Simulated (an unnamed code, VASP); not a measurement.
Mg2C in VASP and in the unnamed code

```xyz
3
Lattice="0.0000 2.7306 2.7306 2.7306 0.0000 2.7306 2.7306 2.7306 0.0000" Properties=species:S:1:pos:R:3 pbc="T T T"
Mg    1.3653    1.3653    1.3653
Mg    4.0958    4.0958    4.0958
C     0.0000    0.0000    0.0000
```

Change from the starting cell: species swapped into the Si2Ir type (Fm-3m, No. 225).

Alike in both runs: functional PBE; k mesh 6 × 6 × 6; occupations gaussian, width 0.1 eV; no spin polarisation.

The unnamed code relaxed the structure, and its values are those at the end. VASP's run is a single point on that final structure, the one shown.

|  | VASP | unnamed code |
| --- | --- | --- |
| version | VASP 6.6.1 | unnamed code |
| potentials or method | VASP PAW PBE potentials, release 64 (Mg, C), cutoff 600 eV | scalar-relativistic, plane waves, PAW |
| valence electrons in the cell | 8 | 24 |

|  | VASP | unnamed code | unnamed code less VASP |
| --- | --- | --- | --- |
| gap on the k mesh at the Fermi level (eV) | 0.73 | 0.74 | +0.009 |
| least direct gap on the mesh (eV) | 1.36 | 1.36 | +0.001 |
| pressure (GPa) | -0.3 | -0.1 | +0.22 |

With one functional, cell and mesh, what is left measures potentials, basis and numerics. VASP's potentials hold 8 valence electrons a cell and the unnamed code's 24, so a difference there can come from the potentials and not from the codes.

How long it took:

|  | VASP | unnamed code |
| --- | --- | --- |
| wall time | not given | 3.5 s |
| run on | 1 core | 1 thread |
| processor | Intel Xeon 8259CL | Arm Neoverse V2 |
| launch command | `mpirun -np 1 vasp_std > vasp.out` | `dft run input.yaml --threads 1 --pin off --max-ram 2560MiB --backend cpu --events-out ev --progress --plain --runs-dir out` |

Each run was timed once on a host shared with other jobs, which can slow it. The unnamed code's time covers its whole relaxation, of 5 steps. The unnamed code was a development build.
